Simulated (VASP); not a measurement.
# WC (Pm) in VASP: notebook, part 2 of 2

VASP 6.6.1.

**3. Single point, PBEsol (atom 1 (W) moved by (-0.200, -0.100) A along x and y)**

INCAR reads:

```
SYSTEM = WC
PREC = Accurate
ENCUT = 520
EDIFF = 1E-6
ISMEAR = 0
SIGMA = 0.15
LREAL = .FALSE.
LASPH = .TRUE.
NELM = 60
ALGO = Normal
ISIF = 2
LWAVE = .FALSE.
LCHARG = .FALSE.
GGA = PS
NBANDS = 16
```

KPOINTS reads:

```
Automatic mesh
0
G
  18 18 16
  0 0 0
```

POSCAR reads:

```
WC
1.0
    2.9005014360      0.0000000000      0.0000000000
   -1.4502507180      2.5119079273      0.0000000000
    0.0000000000      0.0000000000      2.8290000000
W C
1 1
Direct
   -0.0888587827     -0.0398103764      0.0000000000
    0.6666666667      0.3333333333      0.5000000000
```

Potentials or basis: VASP PAW PBE potentials, release 64 (W_sv, C).

Command:

```bash
$ cat potpaw_PBE.64/W_sv/POTCAR potpaw_PBE.64/C/POTCAR > POTCAR
$ mpirun -np 1 vasp_std > vasp.out
```

OUTCAR:

```text
SYSTEM = WC
   PREC = Accurate
   ENCUT = 520
   EDIFF = 1E-6
   ISMEAR = 0
   LREAL = .FALSE.
   LASPH = .TRUE.
   NELM = 60
   ISIF = 2
   GGA = PS

 ion  position               nearest neighbor table
   1  0.911  0.960  0.000-   2 2.11   2 2.11   2 2.13   2 2.13   2 2.37   2 2.37
   2  0.667  0.333  0.500-   1 2.11   1 2.11   1 2.13   1 2.13   1 2.37   1 2.37

  LATTYP: Found a hexagonal cell.
 ALAT       =     2.9005014360
 C/A-ratio  =     0.9753485949

  Lattice vectors:

 A1 = (   2.9005014360,   0.0000000000,   0.0000000000)
 A2 = (  -1.4502507180,   2.5119079273,   0.0000000000)
 A3 = (   0.0000000000,   0.0000000000,   2.8290000000)

Analysis of symmetry for initial positions (statically):
=====================================================================
 Subroutine PRICEL returns:
 Original cell was already a primitive cell.

 Routine SETGRP: Setting up the symmetry group for a
 hexagonal supercell.

 Subroutine GETGRP returns: Found  2 space group operations
 (whereof  2 operations were pure point group operations)
 out of a pool of 24 trial point group operations.

The static configuration has the point symmetry C_1h.
[... 161 lines left out ...]

 E-fermi :  11.2399     XC(G=0): -13.9543

 val. band max:       11.2394190608   @ k =   0.0556   0.1111  -0.4375
 cond. band min:      11.2401953043   @ k =  -0.1667   0.1111   0.4375
 fundamental gap:      0.0007762435
 Fermi energy:        11.2399480352

 k-point     1 :       0.0000    0.0000    0.0000
  band No.  band energies     occupation
      1     -62.8399      2.00000
      2     -26.8617      2.00000
      3     -26.7407      2.00000
      4     -26.7208      2.00000
      5      -3.4766      2.00000
      6       6.4945      2.00000
[... 433 lines left out ...]
      3     -26.9169      2.00000
      4     -26.7450      2.00000
      5       0.1134      2.00000
      6       3.7192      2.00000
[... 8 lines left out ...]
     15      23.7220      0.00000
     16      28.4172      0.00000

 [... further k-points ...]

------------------------ aborting loop because EDIFF is reached ----------------------------------------

  FORCE on cell =-STRESS in cart. coord.  units (eV):
  Direction    XX          YY          ZZ          XY          YZ          ZX
  --------------------------------------------------------------------------------------
  -------------------------------------------------------------------------------------
  Total        0.1627759      1.1628940      1.5020070     -1.0132115      0.0000000      0.0000000
  in kB       12.6529236     90.3942866    116.7542740    -78.7591359      0.0000000      0.0000000
  external PRESSURE =      73.2671614 kB  Pullay stress =       0.0000000 kB

 VOLUME and BASIS-vectors are now :
 -----------------------------------------------------------------------------
  energy-cutoff  :      520.00
  volume of cell :       20.61
      direct lattice vectors                 reciprocal lattice vectors
     2.900501436  0.000000000  0.000000000     0.344767973  0.199051882  0.000000000
    -1.450250718  2.511907927  0.000000000     0.000000000  0.398103764  0.000000000
     0.000000000  0.000000000  2.829000000     0.000000000  0.000000000  0.353481796

 POSITION                                       TOTAL-FORCE (eV/Angst)
 -----------------------------------------------------------------------------------
      1.25025      2.41191      0.00000         2.665305      1.228138      0.000000
      1.45025      0.83730      1.41450        -2.665305     -1.228138      0.000000
 -----------------------------------------------------------------------------------
    total drift:                                0.000049      0.000045     -0.000000

  FREE ENERGIE OF THE ION-ELECTRON SYSTEM (eV)
  ---------------------------------------------------
  free  energy   TOTEN  =       -23.5474180665 eV

  energy  without entropy=      -23.5436273459  energy(sigma->0) =      -23.54552271
```

OSZICAR:

```text
N       E                     dE             d eps       ncg     rms          rms(c)
DAV:   1     0.110152296539E+03    0.11015E+03   -0.94563E+03 47272   0.125E+03
DAV:   2    -0.232131741136E+02   -0.13337E+03   -0.12886E+03 55656   0.345E+02
DAV:   3    -0.264490999364E+02   -0.32359E+01   -0.32241E+01 52992   0.511E+01
DAV:   4    -0.264660811139E+02   -0.16981E-01   -0.16980E-01 59944   0.413E+00
DAV:   5    -0.264662124731E+02   -0.13136E-03   -0.13136E-03 53216   0.339E-01    0.342E+01
DAV:   6    -0.236605839714E+02    0.28056E+01   -0.56588E+00 58168   0.252E+01    0.961E+00
DAV:   7    -0.235826548970E+02    0.77929E-01   -0.43157E-01 49328   0.506E+00    0.680E+00
DAV:   8    -0.235482691411E+02    0.34386E-01   -0.64891E-02 54824   0.215E+00    0.869E-01
DAV:   9    -0.235475614130E+02    0.70773E-03   -0.23003E-03 50720   0.393E-01    0.116E-01
DAV:  10    -0.235474175312E+02    0.14388E-03   -0.26253E-04 61008   0.193E-01    0.347E-02
DAV:  11    -0.235474184008E+02   -0.86962E-06   -0.11079E-05 51264   0.323E-02    0.750E-03
DAV:  12    -0.235474180665E+02    0.33438E-06   -0.15650E-06 41000   0.103E-02
   1 F= -.23547418E+02 E0= -.23545523E+02  d E =-.379072E-02
```

stdout:

```text
POSCAR found type information on POSCAR W C
 POSCAR found :  2 types and       2 ions
 scaLAPACK will be used
 -----------------------------------------------------------------------------
|                                                                             |
|                                                                             |
|     You enforced a specific xc type in the INCAR file but a different       |
|     I HOPE YOU KNOW WHAT YOU ARE DOING!                                     |
|                                                                             |
 -----------------------------------------------------------------------------

 LDA part: xc-table for (Slater+PW92), standard interpolation
 POSCAR, INCAR and KPOINTS ok, starting setup
 FFT: planning ... GRIDC
 FFT: planning ... GRID_SOFT
 FFT: planning ... GRID
 WAVECAR not read
 entering main loop
```

It took 1.9 min on 1 thread of Intel Xeon 6975P-C (Granite Rapids), shared host; peak memory 0.55 GiB.

Results:

| Item | Value |
| --- | --- |
| Free energy | -23.5474 eV |
| Pressure | 7.3 GPa |
| Largest force | 2.935 eV/Å |
| Band gap on the k mesh | zero (bands 9 and 10 overlap by 1.77 eV) |

Forces in eV/Å, atoms in the order of the input:
```
W    2.665  1.228  0.000
C   -2.665 -1.228  0.000
```

Caveat: the cell differs from its parent crystal (atom 1 (W) moved by (-0.200, -0.100) A along x and y); the stress differs along the axes, from 1 to 12 GPa; the PAW data sets were made with another functional, which shifts forces and pressure a little; spin-orbit coupling is left out, which moves the levels of the heavy elements.

**4. Single point, PBEsol (atom 1 (W) moved by (-0.200, +0.100) A along x and y)**

INCAR reads:

```
SYSTEM = WC
PREC     = Accurate       ! precision mode
ENCUT    = 520            ! plane-wave cutoff, eV
EDIFF    = 1E-7           ! SCF threshold, eV
ISMEAR   = 0              ! smearing method
SIGMA    = 0.15           ! smearing width, eV
LREAL    = .False.        ! projectors in reciprocal space
LASPH    = .True.         ! aspherical terms in the spheres
NELM     = 100            ! most SCF steps
ALGO     = Normal         ! electronic algorithm
ISIF     = 2              ! what is computed and relaxed
LWAVE    = .False.        ! write WAVECAR
LCHARG   = .True.         ! write CHGCAR
GGA      = PS             ! functional
LELF     = .True.         ! ELF
LVHAR    = .True.       
NBANDS   = 16             ! bands
```

KPOINTS reads:

```
regular mesh
0
Gamma
  18 18 16
  0 0 0
```

Changes to POSCAR since step 3:

```diff
@@ -8,3 +8,3 @@
 Direct
-   -0.0888587827     -0.0398103764      0.0000000000
+   -0.0490484064      0.0398103764      0.0000000000
     0.6666666667      0.3333333333      0.5000000000
```

Command:

```bash
$ cat potpaw_PBE.64/W_sv/POTCAR potpaw_PBE.64/C/POTCAR > POTCAR
$ mpirun -np 1 vasp_std > vasp.out
```

It took 2.2 min on 1 thread of Intel Xeon 6975P-C (Granite Rapids), shared host; peak memory 0.55 GiB.

The run converged. Its results:

```
Free energy            : -23.4677 eV
Pressure               : 9.4 GPa
Largest force          : 3.984 eV/Å
Band gap on the k mesh : zero (bands 9 and 10 overlap by 1.35 eV)
```

Forces on the atoms (eV/Å):
```
W    3.517 -1.873  0.000
C   -3.517  1.873  0.000
```

Stress tensor (GPa, compression positive):
```
10.77 -8.71  0.00
-8.71  2.01  0.00
 0.00  0.00 15.36
```

Levels at points of the mesh, in eV from the Fermi level:
```
           k point  band 6  band 7  band 8  band 9  band 10  band 11  band 12  band 13
(0.00, 0.00, 0.00)   -4.88   -3.74   -2.83   -0.48     3.28     3.33     3.62     6.54
(0.50, 0.00, 0.00)   -6.90   -4.41   -3.60    0.04     1.92     4.54     5.14     6.34
(0.00, 0.50, 0.00)   -6.97   -4.46   -3.71    0.14     1.94     4.50     5.13     6.58
(0.50, 0.50, 0.00)   -8.03   -4.57   -3.83   -0.38     2.34     4.12     4.73     8.74
(0.00, 0.00, 0.50)   -8.83   -3.36   -0.86   -0.80    -0.67     2.28     3.64     6.39
(0.50, 0.00, 0.50)   -6.85   -5.09   -4.29    0.51     4.31     5.16     5.61     9.41
(0.00, 0.50, 0.50)   -6.77   -5.02   -4.18    0.39     4.31     5.17     5.46     9.42
(0.50, 0.50, 0.50)   -6.08   -4.12   -3.78   -0.52     4.39     5.23     6.81     8.43
```

Caveat: the cell differs from its parent crystal (atom 1 (W) moved by (-0.200, +0.100) A along x and y); the stress differs along the axes, from 2 to 15 GPa; the PAW data sets were made with another functional, which shifts forces and pressure a little; spin-orbit coupling is left out, which moves the levels of the heavy elements.

**5. Overview**

```tsv
cell	gap on the mesh (eV)	pressure (GPa)	largest force (eV/Å)
as given, atomic positions A	none	14.4	4.88
as given, atomic positions B	none	7.3	2.93
as given, atomic positions C	none	9.4	3.98
```

Alike in all rows: task single point; level PBEsol; potentials or basis VASP PAW PBE potentials, release 64 (W_sv, C); no spin polarisation; k mesh 18 × 18 × 16; cutoff (eV) 520; smearing gaussian 0.15 eV.

Caveats: the PAW data sets were made with another functional, which shifts forces and pressure a little; spin-orbit coupling is left out, which moves the levels of the heavy elements; the stress differs along the axes, from 1 to 24 GPa (at least some runs); the stress differs along the axes, from 1 to 12 GPa (at least some runs); the stress differs along the axes, from 2 to 15 GPa (at least some runs).

Total energies depend on the potentials used, so only differences within one code and one set of settings carry meaning.
